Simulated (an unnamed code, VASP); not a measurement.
# Two plane-wave programs on Al4SbP3

```
P Al Sb
1.0
     4.09901    0.00000    0.00000
     0.00000    4.09901    0.00000
     0.00000    0.00000   11.56982
P Al Sb
3 4 1
Direct
  0.00000 0.00000 0.23479
  0.50000 0.50000 0.00000
  0.00000 0.00000 0.76521
  0.00000 0.50000 0.11725
  0.50000 0.00000 0.88275
  0.00000 0.50000 0.64740
  0.50000 0.00000 0.35260
  0.50000 0.50000 0.50000
```

Alike in both runs: task single point; functional PBE; k mesh 6 × 6 × 2; no spin polarisation.

|  | VASP | unnamed code |
| --- | --- | --- |
| version | VASP 6.6.1 | unnamed code |
| potentials or method | VASP PAW PBE potentials, release 64 (P, Al, Sb) | plane waves, PAW |
| plane-wave cutoff (eV) | 520 | 420 |
| occupations | gaussian, width 0.01 eV | fixed |
| valence electrons in the cell | 32 | 42 |

VASP gave:

| Item | Value |
| --- | --- |
| gap on the k mesh at the Fermi level (eV) | 0.86 |
| pressure (GPa) | -3.7 |
| rms of the force components (eV/Å) | 0.009 |

Problem. What did the unnamed code give for the same quantities?

Solution. gap on the k mesh at the Fermi level (eV): 0.86; pressure (GPa): -3.7; rms of the force components (eV/Å): 0.018.

VASP's potentials hold 32 valence electrons a cell and the unnamed code's 42, so a difference there can come from the potentials and not from the codes.

Spin-orbit coupling is off throughout.

Cost of the runs:

|  | VASP | unnamed code |
| --- | --- | --- |
| wall time | not given | 5 s |
| run on | 1 core | 2 threads |
| processor | Intel Xeon Platinum 8259CL (Skylake/Cascade Lake) | Arm Neoverse V2 |
| launch command | `mpirun -np 1 vasp_std > vasp.out` | `dft run input.yaml --threads 2 --pin off --max-ram 3686MiB --backend cpu --events-out ev --progress --plain --runs-dir out` |

Each run was timed once on a shared host, so it is rough. A run may also have computed things that aren't shown. The unnamed code was a development build. These times show the scale of the cost.
